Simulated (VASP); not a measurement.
# Ag7Sn5 in VASP: a series of runs, part 2 of 2

VASP 6.6.1. The steps go on from the part before.

## Step 5: Single point, PBE

Input file INCAR:

```
  ALGO = Normal
  EDIFF = 1E-6
  ENCUT = 400
  GGA = PE
  GGA_COMPAT = False
  ISIF = 2
  ISMEAR = -1
  ISYM = -1
  LASPH = True
  LCHARG = False
  LREAL = Auto
  LWAVE = False
  NBANDS = 165
  NELM = 120
  PREC = Accurate
  SIGMA = 0.05
```

Input file KPOINTS:

```
explicit points
1
Reciprocal
  0.25000000   0.25000000   0.25000000 1
```

Input file POSCAR:

```
Ag7Sn5
1.0
    8.3282380000     -0.0906800000      0.1941310000
   -0.0906800000      8.2169270000     -0.2378250000
    0.1941310000     -0.2378250000      8.2945030000
Ag Sn
14 10
Direct
    0.9466590511      0.7026548709      0.9815735827
    0.7077522780      0.7735860151      0.2111840139
    0.7874330771      0.9038305594      0.5027238319
    0.2011016158      0.9756151457      0.0396364453
    0.3361900388      0.9688725177      0.5215895634
    0.1824754776      0.5905110190      0.7299108984
    0.4575992484      0.1966266264      0.2210345246
    0.0851597463      0.8679812316      0.3391364726
    0.8203933953      0.5104017781      0.7396231592
    0.7801185169      0.0485634408      0.0951628340
    0.5905149271      0.5768499407      0.4756731155
    0.7893120109      0.4114871655      0.1277249529
    0.1344078998      0.2740771526      0.8543166069
    0.0614778953      0.9059391995      0.7280960927
    0.5266537720      0.4069434917      0.9393125197
    0.8291947906      0.1290951519      0.7724463588
    0.1400028367      0.4393550152      0.1541369888
    0.3807297906      0.3578023428      0.5887066274
    0.4854684709      0.0749829097      0.8362779941
    0.1461166775      0.1930042073      0.3928334764
    0.9302032622      0.5917929149      0.4308308600
    0.3691217559      0.6845432020      0.2335564303
    0.7510720709      0.2354367701      0.4383918334
    0.5298381778      0.7208645443      0.8287421917
```

Command:

```
$ cat potpaw_PBE.64/Ag/POTCAR potpaw_PBE.64/Sn_d/POTCAR > POTCAR
$ mpirun -np 1 vasp_std > vasp.out
```

Run time: 3.4 min. Hardware: 1 thread of AMD EPYC 7R13, shared host; peak memory 0.39 GiB.

Results (log left out):

| Property | Result |
| --- | --- |
| Free energy | -71.9005 eV |
| Pressure | 1.1 GPa |
| Largest force | 1.330 eV/Å |

Forces in eV/Å, atoms in the order of the input:
```
Ag   0.311  0.424  0.165
Ag  -0.532 -1.210  0.144
Ag  -0.344 -0.030  0.537
Ag   0.203  0.105 -0.073
Ag   0.649 -0.241  0.343
Ag  -0.205  0.323  0.193
Ag   0.310 -0.038 -0.251
Ag  -0.173 -0.134 -0.279
Ag  -0.111 -0.540 -0.031
Ag   0.338  0.731 -0.095
Ag   0.033  0.421 -0.220
Ag   0.193  0.180  0.091
Ag  -0.128 -0.218 -0.294
Ag   0.260 -0.223 -0.018
Sn  -0.083 -0.251  0.132
Sn   0.145  0.804  0.244
Sn  -0.253 -0.374 -0.367
Sn   0.022 -0.655  0.459
Sn  -0.883 -0.440 -0.028
Sn  -0.692  0.181 -0.185
Sn   0.307 -0.362 -0.218
Sn   0.452  0.724  0.368
Sn   0.169  0.267 -0.319
Sn   0.011  0.557 -0.299
```

Stress tensor (GPa, compression positive):
```
 1.26 -0.05 -0.53
-0.05  3.17 -1.37
-0.53 -1.37 -1.01
```

Levels at points of the mesh, in eV from the Fermi level:
```csv
k point,band 143,band 144,band 145,band 146,band 147,band 148,band 149,band 150,band 151,band 152
"(0.25, 0.25, 0.25)",-0.98,-0.66,-0.55,-0.49,-0.07,0.07,0.33,0.71,0.88,1.01
```

Caveat: the atoms stand as in a frame of molecular dynamics; spin-orbit coupling is left out, which moves the levels of the heavy elements.

## Step 6: Single point, PBE

Input file INCAR:

```
PREC = Accurate
ENCUT = 400
EDIFF = 1E-6
ISMEAR = -1
SIGMA = 0.05
LREAL = Auto
LASPH = True
NELM = 120
ALGO = Normal
ISIF = 2
LWAVE = False
LCHARG = False
GGA = PE
NBANDS = 165
ISYM = -1
GGA_COMPAT = False
```

KPOINTS is that of step 5.

Input file POSCAR:

```
Ag7Sn5
1.0
    8.3282380000     -0.0906800000      0.1941310000
   -0.0906800000      8.2169270000     -0.2378250000
    0.1941310000     -0.2378250000      8.2945030000
Ag Sn
14 10
Direct
    0.9506507282      0.7059505214      0.9811831892
    0.7025386224      0.7672982981      0.2166462768
    0.7801211288      0.8996143299      0.5067124677
    0.2032787451      0.9820453042      0.0387732958
    0.3283591940      0.9628661138      0.5151685321
    0.1897632763      0.5979716424      0.7286643541
    0.4573694519      0.1908300689      0.2153536592
    0.0906119017      0.8586815201      0.3426539665
    0.8241723403      0.4984705253      0.7427350803
    0.7785312116      0.0454985695      0.0992040939
    0.5859301722      0.5842923594      0.4837233913
    0.8017490119      0.4011668784      0.1241389840
    0.1231922952      0.2767221692      0.8472186949
    0.0651833324      0.8995133012      0.7208254244
    0.5287895088      0.4091995327      0.9465996266
    0.8253481674      0.1387273535      0.7782107219
    0.1349222310      0.4409706193      0.1465390090
    0.3825681010      0.3548393888      0.5952405285
    0.4757832561      0.0782495919      0.8379108947
    0.1411433244      0.1963576035      0.3832953526
    0.9272690865      0.5808488267      0.4339478444
    0.3698375902      0.6908042617      0.2296575916
    0.7525784344      0.2402190818      0.4338603891
    0.5268549774      0.7159317895      0.8195860070
```

Potentials or basis: VASP PAW PBE potentials, release 64 (Ag, Sn_d).

Command:

```
$ cat potpaw_PBE.64/Ag/POTCAR potpaw_PBE.64/Sn_d/POTCAR > POTCAR
$ mpirun -np 1 vasp_std > vasp.out
```

Run time: 3.8 min. Hardware: 1 thread of AMD EPYC 7R13, shared host; peak memory 0.39 GiB.

The run converged. Its results:

- Free energy: -72.1571 eV
- Pressure: 0.9 GPa
- Largest force: 1.224 eV/Å

Forces in eV/Å, atoms in the order of the input:
```
Ag   0.073  0.424  0.209
Ag  -0.184 -1.027 -0.129
Ag  -0.062  0.173  0.558
Ag  -0.013 -0.001  0.028
Ag   1.087  0.101  0.552
Ag  -0.152  0.046  0.144
Ag   0.259 -0.031 -0.169
Ag  -0.894 -0.076 -0.503
Ag  -0.049 -0.325  0.110
Ag   0.351  0.455 -0.096
Ag  -0.046  0.275 -0.240
Ag  -0.098  0.295 -0.134
Ag   0.056 -0.118 -0.365
Ag  -0.264  0.306  0.172
Sn   0.060 -0.278  0.219
Sn   0.088  0.143  0.126
Sn   0.199  0.010 -0.303
Sn  -0.212 -0.808  0.231
Sn  -0.578 -0.537 -0.188
Sn  -0.241 -0.116  0.196
Sn   0.305  0.009 -0.243
Sn   0.283  0.370  0.221
Sn   0.006 -0.078 -0.120
Sn   0.025  0.787 -0.276
```

Stress tensor (GPa, compression positive):
```
 1.29 -0.04 -0.27
-0.04  2.14 -1.52
-0.27 -1.52 -0.85
```

Levels at points of the mesh, in eV from the Fermi level:
```
           k point  band 145  band 146  band 147  band 148  band 149  band 150
(0.25, 0.25, 0.25)     -0.53     -0.46     -0.06      0.06      0.33      0.74
```

Caveat: the atoms stand as in a frame of molecular dynamics; spin-orbit coupling is left out, which moves the levels of the heavy elements.

## Step 7: Summary

```tsv
cell	pressure (GPa)	largest force (eV/Å)
as given, atomic positions A	1.6	1.31
as given, atomic positions B	1.4	1.13
as given, atomic positions C	1.3	1.14
as given, atomic positions D	1.1	1.33
as given, atomic positions E	0.9	1.22
```

Alike in all rows: task single point; level PBE; potentials or basis VASP PAW PBE potentials, release 64 (Ag, Sn_d); no spin polarisation; k mesh 1 × 1 × 1, shifted; cutoff (eV) 400; smearing fermi-dirac 0.05 eV.

Caveats: the atoms stand as in a frame of molecular dynamics; spin-orbit coupling is left out, which moves the levels of the heavy elements.

Total energies depend on the potentials used, so only differences within one code and one set of settings carry meaning.
